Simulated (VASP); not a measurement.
Wanted: the native input for a VASP 6.6.1 run.

* Task: single point
* Functional: PBE
* Potentials or basis: VASP PAW PBE potentials, release 64 (Eu, Cs_sv)
* Cutoff: 520 eV
* k mesh: 7 × 7 × 4
* Occupations: fermi-dirac, width 0.05 eV
* Spin: collinear spin, ferromagnetic start
* Starting moments: [7.0, 0.0] μB
* Dipole correction: no
* Further INCAR settings: ALGO = Normal; EDIFF = 1e-06; NBANDS = 24

The structure of CsEu lies in POSCAR:

```
CsEu
1.0
    4.5519797591      0.0000000000      0.0000000000
   -2.2759898795      3.9421301089      0.0000000000
    0.0000000000      0.0000000000      8.1657028576
Eu Cs
1 1
Direct
    0.6666666667      0.3333333333      0.0000000000
    0.0000000000      0.0000000000      0.5000000000
```

These files were run (other wordings do the same):

INCAR

```
SYSTEM = CsEu
  PREC = Accurate
  ENCUT = 520
  EDIFF = 1E-6
  ISMEAR = -1
  SIGMA = 0.05
  LREAL = .FALSE.
  LASPH = .TRUE.
  NELM = 150
  ALGO = Normal
  ISIF = 2
  LWAVE = .FALSE.
  LCHARG = .FALSE.
  ISPIN = 2
  MAGMOM = 7 0
  LORBIT = 11
  LMAXMIX = 6
  GGA = PE
  NBANDS = 24
```

KPOINTS

```
regular mesh
0
G
  7 7 4
  0 0 0
```

Potentials or basis: VASP PAW PBE potentials, release 64 (Eu, Cs_sv).

Launch:

```console
$ cat potpaw_PBE.64/Eu/POTCAR potpaw_PBE.64/Cs_sv/POTCAR > POTCAR
$ mpirun -np 1 vasp_std > vasp.out
```

Results of the run:

The pressure is -0.5 GPa, the net moment is 7.57 μB per cell and the site moments are Eu +6.76; Cs +0.02 μB. The valence electrons inside the program's atomic spheres are Eu 14.73; Cs 6.55.

Run time: 7.2 min on 1 thread of Intel Xeon 8481C, on a shared host, peak memory 0.44 GiB.
